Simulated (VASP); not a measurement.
Set up this calculation in VASP 6.6.1, as the native input.

```yaml
Task: single point
Functional: PBE
Potentials_or_basis: VASP PAW PBE potentials, release 64 (Ca_sv, F)
Cutoff: 600 eV
k_mesh: 6 × 6 × 6
Occupations: gaussian, width 0.01 eV
Spin: no spin polarisation
Dipole_correction: no
Further_INCAR_settings: ALGO = Normal; EDIFF = 1e-06; NBANDS = 19
```

The structure of CaF2 lies in POSCAR:

```
CaF2
1.0
    0.0000000000      2.7669383318      2.7669383318
    2.7669383318      0.0000000000      2.7669383318
    2.7669383318      2.7669383318      0.0000000000
Ca F
1 2
Direct
    0.0000000000      0.0000000000      0.0000000000
    0.2500000000      0.2500000000      0.2500000000
    0.7500000000      0.7500000000      0.7500000000
```

The input as run:

INCAR

```
SYSTEM = CaF2
PREC = Accurate
ENCUT = 600
EDIFF = 1E-6
ISMEAR = 0
SIGMA = 0.01
LREAL = .FALSE.
LASPH = .TRUE.
NELM = 120
ALGO = Normal
ISIF = 2
LWAVE = .FALSE.
LCHARG = .TRUE.
GGA = PE
LELF = .TRUE.
LVHAR = .TRUE.
NBANDS = 19
GGA_COMPAT = .FALSE.
```

KPOINTS

```
Automatic mesh
0
G
  6 6 6
  0 0 0
```

Potentials or basis: VASP PAW PBE potentials, release 64 (Ca_sv, F).

The run is started by

```console
$ cat potpaw_PBE.64/Ca_sv/POTCAR potpaw_PBE.64/F/POTCAR > POTCAR
$ mpirun -np 1 vasp_std > vasp.out
```

Results of the run:

The pressure is -0.8 GPa. The band gap on the k mesh is 7.05 eV (least direct gap 7.30 eV).

Run time: 17 s on 1 thread of Intel Xeon 8259CL (shared host), peak memory 0.18 GiB.
